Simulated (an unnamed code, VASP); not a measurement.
**Ni: VASP beside the unnamed code**

```
Ni
1.0
     2.49094    0.00000    0.00000
    -1.24547    2.15722    0.00000
     0.00000    0.00000    8.16815
Ni
4
Direct
  0.00000 0.00000 0.00000
  0.00000 0.00000 0.50000
  0.33333 0.66667 0.25000
  0.66667 0.33333 0.75000
```

Alike in both runs: task single point; functional BLYP; k mesh 16 × 16 × 5; occupations fermi-dirac, width 0.1 eV; no spin polarisation.

```csv
,VASP,unnamed code
version,VASP 6.6.1,unnamed code
potentials or method,"VASP PAW PBE potentials, release 64 (Ni)","plane waves (420 eV) with PAW, scalar-relativistic"
plane-wave cutoff (eV),520,420
valence electrons in the cell,40,72
```

|  | VASP | unnamed code | unnamed code less VASP |
| --- | --- | --- | --- |
| pressure (GPa) | 7.9 | 7.7 | -0.16 |
| traceless stress, the component that is largest in VASP (GPa) | -0.06 | -0.03 | +0.039 |

VASP's potentials were made for PBE, not for BLYP. VASP's potentials hold 40 valence electrons a cell and the unnamed code's 72, so a difference there can come from the potentials and not from the codes.

How long it took:

- unnamed code: 4 s of wall time on 2 threads of an AMD EPYC 7R43 (Zen 3), started by `dft run input.yaml --threads 2 --pin off --max-ram 5120MiB --backend cpu --events-out ev --progress --plain --runs-dir out`.

Each time is that of a single run on a host shared with other jobs, which can slow it. A run may also have computed things that aren't shown. The unnamed code was a development build.
